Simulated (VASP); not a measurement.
# ZnSe in VASP: single point with PBE

Aim: the single point of ZnSe with PBE.

Everything below comes from runs of VASP 6.6.1. Logs are shortened: lines on timing, memory, paths and dates and some standing lists are left out, and cuts for length are marked.

### Step 1. The cell of the first run

The cell holds a slab with vacuum, 16 atoms: a = 8.106 Å, b = 5.732 Å, c = 26.705 Å, α = 90.00°, β = 90.00°, γ = 90.00°.

### Step 2. Single point, PBE

INCAR

```
PREC = Accurate ; ENCUT = 400
EDIFF = 1E-6 ; ISMEAR = 0
SIGMA = 0.05 ; LREAL = False
LASPH = True ; NELM = 120
ALGO = Normal ; ISIF = 2
LWAVE = False ; LCHARG = True
LDIPOL = True ; IDIPOL = 3
DIPOL = 0.5 0.5 0.412 ; GGA = PE
LELF = True ; LVHAR = True
LVACPOTAV = True ; NBANDS = 86
GGA_COMPAT = False ; NELMDL = -8
```

KPOINTS

```
Automatic mesh
0
Gamma
  2 3 1
```

POSCAR

```
ZnSe
1.0
    8.1060462700      0.0000000000      0.0000000000
    0.0000000000      5.7318402861      0.0000000000
    0.0000000000      0.0000000000     26.7045347025
Zn Se
8 8
Direct
    0.2500000000      0.5000000000      0.2995745887
    0.7500000000      0.5000000000      0.2995745887
    0.5000000000      0.0000000000      0.3754610098
    0.0000000000      0.0000000000      0.3754610098
    0.7500024376      0.5023834661      0.4549674419
    0.2498930367      0.5028040577      0.4550248743
    0.0001055824     -0.0680354218      0.5099465096
    0.4997235586     -0.0682174751      0.5098348569
    0.5000000000      0.2500000000      0.2995745887
    0.0000000000      0.2500000000      0.2995745887
    0.7500000000      0.7500000000      0.3754610098
    0.2500000000      0.7500000000      0.3754610098
   -0.0000046143      0.2534166604      0.4515945030
    0.4999043555      0.2535029085      0.4515721078
    0.2499417219      0.7314673598      0.5330345264
    0.7498917149      0.7314196773      0.5329078217
```

Potentials or basis: VASP PAW PBE potentials, release 64 (Zn, Se).

Launch:

```bash
$ cat potpaw_PBE.64/Zn/POTCAR potpaw_PBE.64/Se/POTCAR > POTCAR
$ mpirun -np 1 vasp_std > vasp.out
```

OUTCAR:

```text
PREC = Accurate
   ENCUT = 400
   EDIFF = 1E-6
   ISMEAR = 0
   LREAL = False
   LASPH = True
   NELM = 120
   ISIF = 2
   GGA = PE
   NELMDL = -8

 ion  position               nearest neighbor table
   1  0.250  0.500  0.300-  12 2.48  10 2.48   9 2.48
   2  0.750  0.500  0.300-  11 2.48  10 2.48   9 2.48
   3  0.500  0.000  0.375-   9 2.48  11 2.48  12 2.48  14 2.50
   4  0.000  0.000  0.375-  10 2.48  11 2.48  12 2.48  13 2.50
   5  0.750  0.502  0.455-  16 2.46  13 2.48  14 2.48  11 2.55
   6  0.250  0.503  0.455-  15 2.46  13 2.48  14 2.48  12 2.55
   7  0.000  0.932  0.510-  15 2.41  16 2.41  13 2.41
   8  0.500  0.932  0.510-  15 2.41  16 2.41  14 2.41
   9  0.500  0.250  0.300-   3 2.48   2 2.48   1 2.48
  10  0.000  0.250  0.300-   4 2.48   2 2.48   1 2.48
  11  0.750  0.750  0.375-   2 2.48   3 2.48   4 2.48   5 2.55
  12  0.250  0.750  0.375-   1 2.48   3 2.48   4 2.48   6 2.55
  13  1.000  0.253  0.452-   7 2.41   5 2.48   6 2.48   4 2.50
  14  0.500  0.254  0.452-   8 2.41   5 2.48   6 2.48   3 2.50
  15  0.250  0.731  0.533-   8 2.41   7 2.41   6 2.46
  16  0.750  0.731  0.533-   8 2.41   7 2.41   5 2.46

  LATTYP: Found a simple orthorhombic cell.
 ALAT       =     5.7318402861
 B/A-ratio  =     1.4142135624
 C/A-ratio  =     4.6589809502

  Lattice vectors:

 A1 = (   0.0000000000,  -5.7318402861,   0.0000000000)
 A2 = (   8.1060462700,   0.0000000000,   0.0000000000)
 A3 = (   0.0000000000,   0.0000000000,  26.7045347025)

Analysis of symmetry for initial positions (statically):
=====================================================================
 Subroutine PRICEL returns:
 Original cell was already a primitive cell.

 Routine SETGRP: Setting up the symmetry group for a
 simple orthorhombic supercell.

 Subroutine GETGRP returns: Found  1 space group operations
 (whereof  1 operations were pure point group operations)
 out of a pool of  8 trial point group operations.

The static configuration has the point symmetry C_1 .

Analysis of symmetry for dynamics (positions and initial velocities):
=====================================================================
 Subroutine PRICEL returns:
 Original cell was already a primitive cell.

 Routine SETGRP: Setting up the symmetry group for a
 simple orthorhombic supercell.

 Subroutine GETGRP returns: Found  1 space group operations
 (whereof  1 operations were pure point group operations)
 out of a pool of  8 trial point group operations.

The dynamic configuration has the point symmetry C_1 .

 Subroutine INISYM returns: Found  1 space group operations
 (whereof  1 operations are pure point group operations),
 and found     1 'primitive' translations

----------------------------------------------------------------------------------------

                                     Primitive cell

  volume of cell :    1240.7611

  direct lattice vectors                    reciprocal lattice vectors
     8.106046270  0.000000000  0.000000000     0.123364704  0.000000000  0.000000000
     0.000000000  5.731840286  0.000000000     0.000000000  0.174464038  0.000000000
     0.000000000  0.000000000 26.704534702     0.000000000  0.000000000  0.037446824

  length of vectors
     8.106046270  5.731840286 26.704534702     0.123364704  0.174464038  0.037446824

  position of ions in fractional coordinates (direct lattice)
     0.250000000  0.500000000  0.299574589
     0.750000000  0.500000000  0.299574589
     0.500000000  0.000000000  0.375461010
     0.000000000  0.000000000  0.375461010
     0.750002438  0.502383466  0.454967442
     0.249893037  0.502804058  0.455024874
[... 8 lines left out ...]
     0.249941722  0.731467360  0.533034526
     0.749891715  0.731419677  0.532907822

  ion indices of the primitive-cell ions
   primitive index   ion index
                 1           1
                 2           2
                 3           3
                 4           4
                 5           5
                 6           6
[... 8 lines left out ...]
                15          15
                16          16

----------------------------------------------------------------------------------------

 KPOINTS: Automatic mesh

Automatic generation of k-mesh.
 Grid dimensions read from file:
 generate k-points for:    2    3    1

 Generating k-lattice:

  Cartesian coordinates                     Fractional coordinates (reciprocal lattice)
     0.061682352  0.000000000  0.000000000     0.500000000  0.000000000  0.000000000
     0.000000000  0.058154679  0.000000000     0.000000000  0.333333333  0.000000000
     0.000000000  0.000000000  0.037446824     0.000000000  0.000000000  1.000000000

  Length of vectors
     0.061682352  0.058154679  0.037446824

  Shift w.r.t. Gamma in fractional coordinates (k-lattice)
     0.000000000  0.000000000  0.000000000

 Subroutine IBZKPT returns following result:
 ===========================================

 Found      4 irreducible k-points:

 Following reciprocal coordinates:
            Coordinates               Weight
  0.000000  0.000000  0.000000      1.000000
  0.500000  0.000000  0.000000      1.000000
  0.000000  0.333333  0.000000      2.000000
  0.500000  0.333333  0.000000      2.000000
   k-points           NKPTS =      4   k-points in BZ     NKDIM =      4   number of bands    NBANDS=     86
   number of dos      NEDOS =    301   number of ions     NIONS =     16
   total plane-waves  NPLWV = 388800
   dimension x,y,z NGX =    54 NGY =   40 NGZ =  180
   dimension x,y,z NGXF=   108 NGYF=   80 NGZF=  360
   ions per type =               8   8
   NGX,Y,Z   is equivalent  to a cutoff of  11.07, 11.60, 11.21 a.u.
   NGXF,Y,Z  is equivalent  to a cutoff of  22.15, 23.20, 22.41 a.u.
 SYSTEM =  unknown system
   PREC   = accura    normal or accurate (medium, high low for compatibility)
   ISTART =      0    job   : 0-new  1-cont  2-samecut
   ICHARG =      2    charge: 1-file 2-atom 10-const
   ISPIN  =      1    spin polarized calculation?
   LNONCOLLINEAR =      F non collinear calculations
   LSORBIT =      F    spin-orbit coupling
   LASPH  =      T    aspherical Exc in radial PAW
   ENCUT  =  400.0 eV  29.40 Ry    5.42 a.u.  13.22  9.35 43.55*2*pi/ulx,y,z
   NELM   =    120;   NELMIN=  2; NELMDL= -8     # of ELM steps
   EDIFF  = 0.1E-05   stopping-criterion for ELM
   LREAL  =      F    real-space projection
   EDIFFG = 0.1E-04   stopping-criterion for IOM
   NSW    =      0    number of steps for IOM
   IBRION =     -1    ionic relax: 0-MD 1-quasi-New 2-CG
   NFREE  =      0    steps in history (QN), initial steepest desc. (CG)
   ISIF   =      2    stress and relaxation
   ISYM   =      2    0-nonsym 1-usesym 2-fastsym
   POTIM  = 0.5000    time-step for ionic-motion
   TEBEG  =    0.0;   TEEND  =   0.0 temperature during run
   PSTRESS=    0.0 pullay stress
   NELECT =     144.0000    total number of electrons
   NUPDOWN=      -1.0000    fix difference up-down
   EMIN   =  10.00;   EMAX   =-10.00  energy-range for DOS
   EFERMI =   0.00;   METHOD = LEGACY
   ISMEAR =     0;   SIGMA  =   0.05  broadening in eV -4-tet -1-fermi 0-gaus
   EFERMI_NEDOS =   21; number of points for ismear=-14 and -15
   IALGO  =     38    algorithm
   IMIX   =      4    mixing-type and parameters
     AMIX     =   0.40;   BMIX     =  1.00
     AMIX_MAG =   1.60;   BMIX_MAG =  1.00
  volume/ion in A,a.u.               =      77.55       523.32
  Fermi-wavevector in a.u.,A,eV,Ry     =   0.798545  1.509032  8.676091  0.637675
  Thomas-Fermi vector in A             =   1.905477
   LORBIT       =      0    0 simple, 1 ext, 2 COOP (PROOUT), +10 PAW based schemes
   GGA     = PE    functional components
   LHFCALC =     F    Hartree Fock is set to
   AEXX    =    0.0000 exact exchange contribution
   IVDW    =     0    specifies the selected vdW correction
   LEPSILON=     F    determine dielectric tensor
   LRPA    =     F    only Hartree local field effects (RPA)
 non-spin polarized calculation
 Gauss-broadening in eV      SIGMA  =   0.05
  energy-cutoff  :      400.00
  volume of cell :     1240.76
 maximum number of plane-waves:     22571
 NGX is ok and might be reduce to    54

 dipolmoment           0.000000      0.000000     -0.000005 electrons x Angstroem

 number of electron     143.9999916 magnetization

 dipolmoment           0.000000      0.000000      0.082360 electrons x Angstroem

 Free energy of the ion-electron system (eV)
  ---------------------------------------------------
  ext. energy  EPLUGINS =         0.00000000
  ---------------------------------------------------
  free energy    TOTEN  =       -45.35511143 eV

  energy without entropy =      -45.35511143  energy(sigma->0) =      -45.35511143

 E-fermi :  -3.1558     XC(G=0):  -3.2913

 val. band max:       -3.3976849673   @ k =   0.0000   0.0000   0.0000
 cond. band min:      -2.0445398758   @ k =   0.0000   0.0000   0.0000
 fundamental gap:      1.3531450915
 Fermi energy:        -3.1557781296

 k-point     1 :       0.0000    0.0000    0.0000
  band No.  band energies     occupation
      1     -16.2340      2.00000
      2     -15.7273      2.00000
      3     -15.6832      2.00000
      4     -15.5758      2.00000
      5     -15.3707      2.00000
      6     -15.2098      2.00000
[... 76 lines left out ...]
     83       0.9681      0.00000
     84       1.1503      0.00000

 k-point     2 :       0.5000    0.0000    0.0000
  band No.  band energies     occupation
      1     -16.0191      2.00000
      2     -16.0181      2.00000
      3     -15.6026      2.00000
      4     -15.6015      2.00000
      5     -15.3008      2.00000
      6     -15.2926      2.00000
[... 76 lines left out ...]
     83       1.2699      0.00000
     84       1.2723      0.00000

 k-point     3 :       0.0000    0.3333    0.0000
  band No.  band energies     occupation
      1     -16.0611      2.00000
      2     -15.7481      2.00000
      3     -15.6718      2.00000
      4     -15.5674      2.00000
      5     -15.4808      2.00000
      6     -15.2054      2.00000
[... 76 lines left out ...]
     83       1.1717      0.00000
     84       1.5723      0.00000

 k-point     4 :       0.5000    0.3333    0.0000
  band No.  band energies     occupation
      1     -15.8902      2.00000
      2     -15.8895      2.00000
      3     -15.6448      2.00000
      4     -15.6443      2.00000
      5     -15.3537      2.00000
      6     -15.3445      2.00000
[... 76 lines left out ...]
     83       1.9963      0.00000
     84       1.9966      0.00000
 [bands above 84 left out]

------------------------ aborting loop because EDIFF is reached ----------------------------------------

  FORCE on cell =-STRESS in cart. coord.  units (eV):
  Direction    XX          YY          ZZ          XY          YZ          ZX
  --------------------------------------------------------------------------------------
  -------------------------------------------------------------------------------------
  Total       -2.9624335     -2.8384256     -1.0410232      0.0006404      2.0084029      0.0031040
  in kB       -3.8253486     -3.6652190     -1.3442586      0.0008269      2.5934223      0.0040081
  external PRESSURE =      -2.9449421 kB  Pullay stress =       0.0000000 kB

 VOLUME and BASIS-vectors are now :
 -----------------------------------------------------------------------------
  energy-cutoff  :      400.00
  volume of cell :     1240.76
      direct lattice vectors                 reciprocal lattice vectors
     8.106046270  0.000000000  0.000000000     0.123364704  0.000000000  0.000000000
     0.000000000  5.731840286  0.000000000     0.000000000  0.174464038  0.000000000
     0.000000000  0.000000000 26.704534702     0.000000000  0.000000000  0.037446824

 POSITION                                       TOTAL-FORCE (eV/Angst)
 -----------------------------------------------------------------------------------
      2.02651      2.86592      8.00000         0.000126     -1.024807      1.031794
      6.07953      2.86592      8.00000        -0.000105     -1.023236      1.031888
      4.05302      0.00000     10.02651        -0.000251      0.259952     -0.070417
      0.00000      0.00000     10.02651         0.000321      0.259626     -0.069768
      6.07955      2.87958     12.14969        -0.000805      0.002933     -0.003655
      2.02564      2.88199     12.15123         0.000913     -0.004292     -0.007549
[... 8 lines left out ...]
      2.02604      4.19265     14.23444        -0.000245     -0.014645      0.029882
      6.07866      4.19238     14.23106         0.000745     -0.006147      0.029313
 -----------------------------------------------------------------------------------
    total drift:                               -0.000441     -0.005892     -0.005910

  FREE ENERGIE OF THE ION-ELECTRON SYSTEM (eV)
  ---------------------------------------------------
  free  energy   TOTEN  =       -45.3551114342 eV

  energy  without entropy=      -45.3551114342  energy(sigma->0) =      -45.35511143

 vacuum level on the upper side and lower side of the slab         2.205         1.884
```

Wall time 16 min (1 thread of Oxide Virtual Turin-like, shared host); peak memory 0.8 GiB.

What came out:

```yaml
Free_energy: -45.3551 eV
Largest_force: 1.454 eV/Å
Band_gap_on_the_k_mesh: 1.35 eV
```

Forces in eV/Å, atoms in the order of the input:
```
Zn   0.000 -1.025  1.032
Zn   0.000 -1.023  1.032
Zn   0.000  0.260 -0.070
Zn   0.000  0.260 -0.070
Zn  -0.001  0.003 -0.004
Zn   0.001 -0.004 -0.008
Zn  -0.011  0.001 -0.002
Zn   0.011  0.004  0.004
Se   0.000  0.523 -0.854
Se   0.000  0.523 -0.854
Se   0.000  0.239 -0.130
Se  -0.001  0.239 -0.127
Se   0.003  0.010 -0.004
Se  -0.003  0.011 -0.004
Se   0.000 -0.015  0.030
Se   0.001 -0.006  0.029
```
